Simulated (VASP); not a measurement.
# TaSi2 in VASP: single point with PBEsol

Aim: the single point of TaSi2 with PBEsol.

Everything below comes from runs of VASP 6.6.1. Logs are shortened: lines on timing, memory, paths and dates and some standing lists are left out, and cuts for length are marked.

### 1 The cell of the first run

The cell holds a slab with vacuum, 18 atoms: a = 4.761 Å, b = 4.761 Å, c = 25.926 Å, α = 90.00°, β = 90.00°, γ = 120.00°.

### 2 Single point, PBEsol

INCAR

```
PREC     = Accurate       # precision mode
ENCUT    = 520            # plane-wave cutoff, eV
EDIFF    = 1E-6           # SCF threshold, eV
ISMEAR   = 0              # smearing method
SIGMA    = 0.1            # smearing width, eV
LREAL    = Auto         
LASPH    = True           # aspherical terms in the spheres
NELM     = 60             # most SCF steps
ALGO     = Normal         # electronic algorithm
ISIF     = 2              # what is computed and relaxed
LWAVE    = False          # write WAVECAR
LCHARG   = True           # write CHGCAR
LDIPOL   = True         
IDIPOL   = 3            
DIPOL    = 0.5 0.5 0.500
GGA      = PS             # functional
LELF     = True           # ELF
LVHAR    = True         
LVACPOTAV= True         
NBANDS   = 72             # bands
```

KPOINTS

```
Automatic mesh
0
Gamma
  9 9 1
```

POSCAR

```
TaSi2
1.0
    4.7608595375      0.0000000000      0.0000000000
   -2.3804297688      4.1230253033      0.0000000000
    0.0000000000      0.0000000000     25.9263068517
Ta Si
6 12
Direct
    0.5000000000      0.5000000000      0.2892814639
    0.0000000000      0.5000000000      0.3735688783
    0.5000000000      0.0000000000      0.4578562928
    0.5000000000      0.5000000000      0.5421437072
    0.0000000000      0.5000000000      0.6264311217
    0.5000000000      0.0000000000      0.7107185361
    0.1592675431      0.8407324569      0.2892814639
    0.8407324569      0.1592675431      0.2892814639
    0.6814649138      0.8407324569      0.3735688783
    0.3185350862      0.1592675431      0.3735688783
    0.8407324569      0.6814649138      0.4578562928
    0.1592675431      0.3185350862      0.4578562928
    0.1592675431      0.8407324569      0.5421437072
    0.8407324569      0.1592675431      0.5421437072
    0.6814649138      0.8407324569      0.6264311217
    0.3185350862      0.1592675431      0.6264311217
    0.8407324569      0.6814649138      0.7107185361
    0.1592675431      0.3185350862      0.7107185361
```

Potentials or basis: VASP PAW PBE potentials, release 64 (Ta_pv, Si).

Launch:

```sh
$ cat potpaw_PBE.64/Ta_pv/POTCAR potpaw_PBE.64/Si/POTCAR > POTCAR
$ mpirun -np 1 vasp_std > vasp.out
```

OUTCAR:

```text
PREC = Accurate
   ENCUT = 520
   EDIFF = 1E-6
   ISMEAR = 0
   LREAL = Auto
   LASPH = True
   NELM = 60
   ISIF = 2
   GGA = PS

 ion  position               nearest neighbor table
   1  0.500  0.500  0.289-   9 2.60  10 2.60   7 2.72   8 2.72   7 2.72   8 2.72   7 2.81   8 2.81
                             2 3.23   2 3.23
   2  0.000  0.500  0.374-   7 2.60   8 2.60  11 2.60  12 2.60  10 2.72   9 2.72  10 2.72   9 2.72
                             9 2.81  10 2.81   1 3.23   1 3.23   3 3.23   3 3.23
   3  0.500  0.000  0.458-  13 2.60  14 2.60   9 2.60  10 2.60  12 2.72  11 2.72  12 2.72  11 2.72
                            12 2.81  11 2.81   4 3.23   4 3.23   2 3.23   2 3.23
   4  0.500  0.500  0.542-  11 2.60  12 2.60  15 2.60  16 2.60  13 2.72  14 2.72  13 2.72  14 2.72
                            13 2.81  14 2.81   3 3.23   3 3.23   5 3.23   5 3.23
   5  0.000  0.500  0.626-  17 2.60  18 2.60  13 2.60  14 2.60  16 2.72  15 2.72  16 2.72  15 2.72
                            15 2.81  16 2.81   6 3.23   6 3.23   4 3.23   4 3.23
   6  0.500  0.000  0.711-  15 2.60  16 2.60  18 2.72  17 2.72  18 2.72  17 2.72  18 2.81  17 2.81
                             5 3.23   5 3.23
   7  0.159  0.841  0.289-  10 2.55   2 2.60   8 2.63   1 2.72   1 2.72   1 2.81   8 2.81   8 2.81
[... 8 lines left out ...]
                            12 2.81  12 2.81
  12  0.159  0.319  0.458-  14 2.55  10 2.55   4 2.60   2 2.60  11 2.63   3 2.72   3 2.72   3 2.81
                            11 2.81  11 2.81
  13  0.159  0.841  0.542-  11 2.55  16 2.55   3 2.60   5 2.60  14 2.63   4 2.72   4 2.72   4 2.81
                            14 2.81  14 2.81
  14  0.841  0.159  0.542-  12 2.55  15 2.55   3 2.60   5 2.60  13 2.63   4 2.72   4 2.72   4 2.81
                            13 2.81  13 2.81
  15  0.681  0.841  0.626-  17 2.55  14 2.55   6 2.60   4 2.60  16 2.63   5 2.72   5 2.72   5 2.81
                            16 2.81  16 2.81
  16  0.319  0.159  0.626-  18 2.55  13 2.55   6 2.60   4 2.60  15 2.63   5 2.72   5 2.72   5 2.81
                            15 2.81  15 2.81
  17  0.841  0.681  0.711-  15 2.55   5 2.60  18 2.63   6 2.72   6 2.72   6 2.81  18 2.81  18 2.81

  18  0.159  0.319  0.711-  16 2.55   5 2.60  17 2.63   6 2.72   6 2.72   6 2.81  17 2.81  17 2.81

  LATTYP: Found a hexagonal cell.
 ALAT       =     4.7608595375
 C/A-ratio  =     5.4457197587

  Lattice vectors:

 A1 = (   4.7608595375,   0.0000000000,   0.0000000000)
 A2 = (  -2.3804297688,   4.1230253033,   0.0000000000)
 A3 = (   0.0000000000,   0.0000000000,  25.9263068517)

Analysis of symmetry for initial positions (statically):
=====================================================================
 Subroutine PRICEL returns:
 Original cell was already a primitive cell.

 Routine SETGRP: Setting up the symmetry group for a
 hexagonal supercell.

 Subroutine GETGRP returns: Found  4 space group operations
 (whereof  4 operations were pure point group operations)
 out of a pool of 24 trial point group operations.

The static configuration has the point symmetry D_2 .
[... 161 lines left out ...]
   IALGO  =     38    algorithm
   IMIX   =      4    mixing-type and parameters
     AMIX     =   0.40;   BMIX     =  1.00
     AMIX_MAG =   1.60;   BMIX_MAG =  1.00
  volume/ion in A,a.u.               =      28.27       190.79
  Fermi-wavevector in a.u.,A,eV,Ry     =   0.994250  1.878861 13.449820  0.988534
  Thomas-Fermi vector in A             =   2.126189
   LORBIT       =      0    0 simple, 1 ext, 2 COOP (PROOUT), +10 PAW based schemes
   GGA     = PS    functional components
   LHFCALC =     F    Hartree Fock is set to
   AEXX    =    0.0000 exact exchange contribution
   IVDW    =     0    specifies the selected vdW correction
   LEPSILON=     F    determine dielectric tensor
   LRPA    =     F    only Hartree local field effects (RPA)
 non-spin polarized calculation
 Gauss-broadening in eV      SIGMA  =   0.10
  energy-cutoff  :      520.00
  volume of cell :      508.91
 maximum number of plane-waves:     13722
   NGX = 17   NGY = 17   NGZ = 97

 number of electron     114.0000003 magnetization

 dipolmoment           0.000000      0.000000      0.000000 electrons x Angstroem

 Free energy of the ion-electron system (eV)
  ---------------------------------------------------
  ext. energy  EPLUGINS =         0.00000000
  ---------------------------------------------------
  free energy    TOTEN  =      -148.07761975 eV

  energy without entropy =     -148.01171214  energy(sigma->0) =     -148.04466595

 E-fermi :   2.7539     XC(G=0):  -6.9540

 val. band max:        2.7534932602   @ k =  -0.2222  -0.4444   0.0000
 cond. band min:       2.7567746728   @ k =   0.2222   0.1111   0.0000
 fundamental gap:      0.0032814126
 Fermi energy:         2.7539221635

 k-point     1 :       0.0000    0.0000    0.0000
  band No.  band energies     occupation
      1     -31.8575      2.00000
      2     -31.8575      2.00000
      3     -31.5912      2.00000
      4     -31.5910      2.00000
      5     -31.5634      2.00000
      6     -31.5633      2.00000
[... 1717 lines left out ...]
     68       5.3494      0.00000
     69       5.3812      0.00000

 [... further k-points ...]

 [bands above 69 left out]

------------------------ aborting loop because EDIFF is reached ----------------------------------------

  FORCE on cell =-STRESS in cart. coord.  units (eV):
  Direction    XX          YY          ZZ          XY          YZ          ZX
  --------------------------------------------------------------------------------------
  -------------------------------------------------------------------------------------
  Total       -9.4701065     -8.5699741     -0.1135670     -0.7795375      0.0000000      0.0000000
  in kB      -29.8142178    -26.9803803     -0.3575367     -2.4541752      0.0000000      0.0000000
  external PRESSURE =     -19.0507116 kB  Pullay stress =       0.0000000 kB

 VOLUME and BASIS-vectors are now :
 -----------------------------------------------------------------------------
  energy-cutoff  :      520.00
  volume of cell :      508.91
      direct lattice vectors                 reciprocal lattice vectors
     4.760859538  0.000000000  0.000000000     0.210046105  0.121270175  0.000000000
    -2.380429769  4.123025303  0.000000000     0.000000000  0.242540350  0.000000000
     0.000000000  0.000000000 25.926306852     0.000000000  0.000000000  0.038570862

 POSITION                                       TOTAL-FORCE (eV/Angst)
 -----------------------------------------------------------------------------------
      1.19021      2.06151      7.50000         0.000000      0.000000      1.282486
     -1.19021      2.06151      9.68526         0.000000      0.000000      0.455848
      2.38043      0.00000     11.87052         0.000000      0.000000     -0.012635
      1.19021      2.06151     14.05578         0.000000      0.000000      0.012635
     -1.19021      2.06151     16.24105         0.000000      0.000000     -0.455848
      2.38043      0.00000     18.42631         0.000000      0.000000     -1.282486
[... 10 lines left out ...]
      2.38043      2.80970     18.42631        -0.023702     -0.441534      0.578555
     -0.00000      1.31333     18.42631         0.023702      0.441534      0.578555
 -----------------------------------------------------------------------------------
    total drift:                                0.000000      0.000000      0.000000

  FREE ENERGIE OF THE ION-ELECTRON SYSTEM (eV)
  ---------------------------------------------------
  free  energy   TOTEN  =      -148.0776197482 eV

  energy  without entropy=     -148.0117121425  energy(sigma->0) =     -148.04466595

 vacuum level on the upper side and lower side of the slab         6.859         6.859
```

stdout:

```text
POSCAR found type information on POSCAR TaSi
 POSCAR found :  2 types and      18 ions
 scaLAPACK will be used
 -----------------------------------------------------------------------------
[... 23 lines left out ...]
|     Did not find any points to average over, which means that no vacuum     |
|     field-free region was found. Please increase the size of  your cell     |
|     in the dimension of the dipole correction to obtain accurate            |
|     workfunction values.                                                    |
|                                                                             |
 -----------------------------------------------------------------------------
```

Run time: 59 min. Hardware: 1 thread of Intel Xeon Platinum 8375C at 2.90GHz (Ice Lake), shared host; peak memory 0.89 GiB.

Results:

* Free energy: -148.0776 eV
* Largest force: 1.282 eV/Å
* Band gap on the k mesh: zero (bands 57 and 58 overlap by 0.27 eV)

Forces on the atoms (eV/Å):
```
Ta   0.000  0.000  1.282
Ta   0.000  0.000  0.456
Ta   0.000  0.000 -0.013
Ta   0.000  0.000  0.013
Ta   0.000  0.000 -0.456
Ta   0.000  0.000 -1.282
Si   0.394 -0.200 -0.579
Si  -0.394  0.200 -0.579
Si   0.069 -0.277 -0.314
Si  -0.069  0.277 -0.314
Si  -0.048 -0.055 -0.043
Si   0.048  0.055 -0.043
Si   0.071  0.014  0.043
Si  -0.071 -0.014  0.043
Si  -0.205  0.198  0.314
Si   0.205 -0.198  0.314
Si  -0.024 -0.442  0.579
Si   0.024  0.442  0.579
```

Levels at points of the mesh, in eV from the Fermi level:
| k point | band 53 | band 54 | band 55 | band 56 | band 57 | band 58 | band 59 | band 60 | band 61 | band 62 |
| --- | --- | --- | --- | --- | --- | --- | --- | --- | --- | --- |
| (0.00, 0.00, 0.00) | -1.74 | -1.54 | -0.90 | 0.10 | 0.12 | 0.30 | 0.51 | 0.51 | 0.96 | 0.97 |

Caveat: the PAW data sets were made with another functional, which shifts forces and pressure a little; spin-orbit coupling is left out, which moves the levels of the heavy elements.
